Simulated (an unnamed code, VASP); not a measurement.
# One calculation of W, two programs

The input INCAR:

```
SYSTEM = W
PREC = Accurate ; ENCUT = 520
EDIFF = 1E-7 ; ISMEAR = 0
SIGMA = 0.1 ; LREAL = .False.
LASPH = .True. ; NELM = 100
ALGO = Fast ; ISIF = 2
LWAVE = .False. ; LCHARG = .False.
LDIPOL = .True. ; IDIPOL = 3
DIPOL = 0.5 0.5 0.500 ; GGA = PE
NBANDS = 66
```

Contents of KPOINTS:

```
Automatic mesh
0
Gamma
  11 11 1
  0 0 0
```

File POSCAR:

```
W
1.0
    3.1835586448      0.0000000000      0.0000000000
    0.0000000000      3.1835586448      0.0000000000
    0.0000000000      0.0000000000     26.1424552568
W
8
Direct
    0.5000000000      0.5000000000      0.2868896562
    0.0000000000      0.0000000000      0.3477783258
    0.5000000000      0.5000000000      0.4086669955
    0.0000000000      0.0000000000      0.4695556652
    0.5000000000      0.5000000000      0.5304443348
    0.0000000000      0.0000000000      0.5913330045
    0.5000000000      0.5000000000      0.6522216742
    0.0000000000      0.0000000000      0.7131103438
```

Input for the unnamed code:

```yaml
crystal:
  lattice:
    - [3.1835586448, 0.0, 0.0]
    - [0.0, 3.1835586448, 0.0]
    - [0.0, 0.0, 26.1424552568]
  atoms:
    - { symbol: W, position: [0.5, 0.5, 0.2868896562] }
    - { symbol: W, position: [0.0, 0.0, 0.3477783258] }
    - { symbol: W, position: [0.5, 0.5, 0.4086669955] }
    - { symbol: W, position: [0.0, 0.0, 0.4695556652] }
    - { symbol: W, position: [0.5, 0.5, 0.5304443348] }
    - { symbol: W, position: [0.0, 0.0, 0.5913330045] }
    - { symbol: W, position: [0.5, 0.5, 0.6522216742] }
    - { symbol: W, position: [0.0, 0.0, 0.7131103438] }
basis:
  ecutwfc: 420
kpoints:
  mp_grid: { grid: [11, 11, 1] }
hamiltonian:
  xc: pbe
scf:
  occupations: { method: gaussian, width: 0.1 }
output:
  forces: true
  stress: true
  eigenvalues: true
  write_density: true
  write_potential: true
  elf: true
  volumetric_format: npy
efield:
  axis: 3
  dipole_correction: true
  ramp_width: 0.04
```

Alike in both runs: task single point; functional PBE; k mesh 11 × 11 × 1; occupations gaussian, width 0.1 eV; no spin polarisation.

```csv
,VASP,unnamed code
version,VASP 6.6.1,unnamed code
potentials or method,"VASP PAW PBE potentials, release 64 (W_sv)","scalar-relativistic, plane waves, PAW"
plane-wave cutoff (eV),520,420
valence electrons in the cell,112,112
```

```tsv
	VASP	unnamed code	unnamed code less VASP
gap on the k mesh at the Fermi level (eV)	none	none	-
rms of the force components (eV/Å)	0.703	0.707	+0.0036
```

Atom by atom the forces differ by 0.009 eV/Å (rms over components). A gap of «none» marks a metal or a gap that the smearing closes. The unnamed code's warnings: xc potential rough in thin density.

Spin-orbit coupling is off throughout.

How long it took:

|  | unnamed code | VASP |
| --- | --- | --- |
| wall time | 35 s | not given |
| run on | 1 thread | 1 core |
| processor | virtual AMD Turin (Zen 5) | virtual AMD Turin |
| launch command | `dft run input.yaml --threads 1 --pin off --max-ram 2560MiB --backend cpu --events-out ev --progress --plain --runs-dir out` | `mpirun -np 1 vasp_std > vasp.out` |

Each run was timed once on a host shared with other jobs, which can slow it. A run may also have computed things that aren't shown. The unnamed code was a development build.
